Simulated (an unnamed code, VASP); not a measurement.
One calculation of CsBr, two programs

The input POSCAR:

```
CsBr
1.0
    0.0000000000      4.0082365930      4.0082365930
    4.0082365930      0.0000000000      4.0082365930
    4.0082365930      4.0082365930      0.0000000000
Cs Br
1 1
Direct
    0.0000000000      0.0000000000      0.0000000000
    0.2500000000      0.2500000000      0.2500000000
```

Contents of INCAR.step1:

```
PREC     = Accurate       # precision mode
ENCUT    = 550            # plane-wave cutoff, eV
ISMEAR   = 0              # smearing method
SIGMA    = 0.01           # smearing width, eV
LREAL    = False          # projectors in reciprocal space
LASPH    = True           # aspherical terms in the spheres
NELM     = 120            # most SCF steps
NBANDS   = 15             # bands
GGA      = PE             # functional
ALGO     = Normal         # electronic algorithm
EDIFF    = 1E-5           # SCF threshold, eV
LWAVE    = True           # write WAVECAR
LCHARG   = False          # write CHGCAR
GGA_COMPAT= False
```

The input INCAR.step2:

```
PREC     = Accurate       # precision mode
ENCUT    = 550            # plane-wave cutoff, eV
EDIFF    = 1E-6           # SCF threshold, eV
ISMEAR   = 0              # smearing method
SIGMA    = 0.01           # smearing width, eV
LREAL    = False          # projectors in reciprocal space
LASPH    = True           # aspherical terms in the spheres
NELM     = 120            # most SCF steps
ALGO     = Normal         # electronic algorithm
ISIF     = 2              # what is computed and relaxed
LWAVE    = False          # write WAVECAR
LCHARG   = True           # write CHGCAR
METAGGA  = R2SCAN         # meta-GGA
LMIXTAU  = True         
LELF     = True           # ELF
LVHAR    = True         
NBANDS   = 15             # bands
ISTART   = 1            
GGA_COMPAT= False
```

Contents of KPOINTS:

```
regular mesh
0
Gamma
  4 4 4
```

Input for the unnamed code:

```yaml
crystal:
  lattice:
    - [0.0, 4.008236593, 4.008236593]
    - [4.008236593, 0.0, 4.008236593]
    - [4.008236593, 4.008236593, 0.0]
  atoms:
    - { symbol: Cs, position: [0.0, 0.0, 0.0] }
    - { symbol: Br, position: [0.25, 0.25, 0.25] }
kpoints:
  mp_grid: { grid: [4, 4, 4] }
hamiltonian:
  xc: r2scan
scf:
  occupations: { method: fixed }
  n_extra_bands: 4
output:
  forces: true
  stress: true
  eigenvalues: true
```

Alike in both runs: task single point; functional r2SCAN; k mesh 4 × 4 × 4; no spin polarisation.

```csv
,VASP,unnamed code
version,VASP 6.6.1,unnamed code
potentials or method,"VASP PAW PBE potentials, release 64 (Cs_sv, Br)","plane waves, PAW"
plane-wave cutoff (eV),550,500
occupations,"gaussian, width 0.01 eV",fixed
valence electrons in the cell,16,16
```

```csv
,VASP,unnamed code,unnamed code less VASP
gap on the k mesh at the Fermi level (eV),4.60,4.60,+0.005
pressure (GPa),0.5,0.5,-0.02
```

VASP's potentials were made for PBE, not for r2SCAN.

Spin-orbit coupling is off throughout.

How long it took:

|  | unnamed code | VASP |
| --- | --- | --- |
| wall time | 3.6 s | not given |
| run on | 2 threads | 1 core |
| processor | Intel Xeon Platinum 8259CL (Skylake/Cascade Lake) | Intel Xeon Platinum 8375C (Ice Lake) |
| launch command | `dft run input.yaml --threads 2 --pin off --max-ram 2764MiB --backend cpu --events-out ev --progress --plain --runs-dir out` | `mpirun -np 1 vasp_std > vasp.out` |

Each time is that of a single run on a host shared with other jobs, which can slow it. A time includes anything else that the run computed. The unnamed code was a development build. These times show the scale of the cost.
